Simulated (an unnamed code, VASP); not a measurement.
## CdTe: VASP beside the unnamed code

```xyz
4
Lattice="3.0653 -3.0946 0.0000 3.0653 3.0946 0.0000 0.0000 0.0000 6.1516" Properties=species:S:1:pos:R:3 pbc="T T T"
Cd    3.0653    1.3800    4.6137
Cd    3.0653   -1.3800    1.5379
Te    3.0653   -1.6472    4.6137
Te    3.0653    1.6472    1.5379
```

Change from the starting cell: zz strain of +1 %, PAW files.

Alike in both runs: task electric field gradients; functional PBEsol; k mesh 9 × 9 × 6; occupations fermi-dirac, width 0.05 eV; no spin polarisation.

|  | VASP | unnamed code |
| --- | --- | --- |
| version | VASP 6.6.1 | unnamed code |
| potentials or method | VASP PAW PBE potentials, release 64 (Cd, Te) | PAW with the unnamed code's default frozen-core files, scalar-relativistic |
| plane-wave cutoff (eV) | 520 | 420 |
| valence electrons in the cell | 36 | 72 |

|  | VASP | unnamed code | unnamed code less VASP |
| --- | --- | --- | --- |
| pressure (GPa) | -3.4 | -3.6 | -0.17 |
| rms of the force components (eV/Å) | 0.030 | 0.032 | +0.0015 |
| size of Vzz on the site where it differs most (V/Å²) | 14.4 | 15.5 | +1.01 |

VASP's potentials were made for PBE, not for PBEsol. Atom by atom the forces differ by 0.003 eV/Å (rms over components). The functional is the same, so the differences come from potentials, cutoffs and numerics. VASP's potentials hold 36 valence electrons a cell and the unnamed code's 72, so a difference there can come from the potentials and not from the codes.

Spin-orbit coupling is off throughout.

Time and hardware:

|  | VASP | unnamed code |
| --- | --- | --- |
| wall time | not given | 29 s |
| run on | 1 core | 1 thread |
| processor | Intel Xeon Platinum 8559C (Emerald Rapids) | Arm Neoverse V1 |
| launch command | `mpirun -np 1 vasp_std > vasp.out` | `dft run input.yaml --threads 1 --pin off --max-ram 6144MiB --backend cpu --events-out ev --progress --plain --runs-dir out` |

Each time is that of a single run on a host shared with other jobs, which can slow it. A time includes anything else that the run computed. The unnamed code was a development build. These times show the scale of the cost.
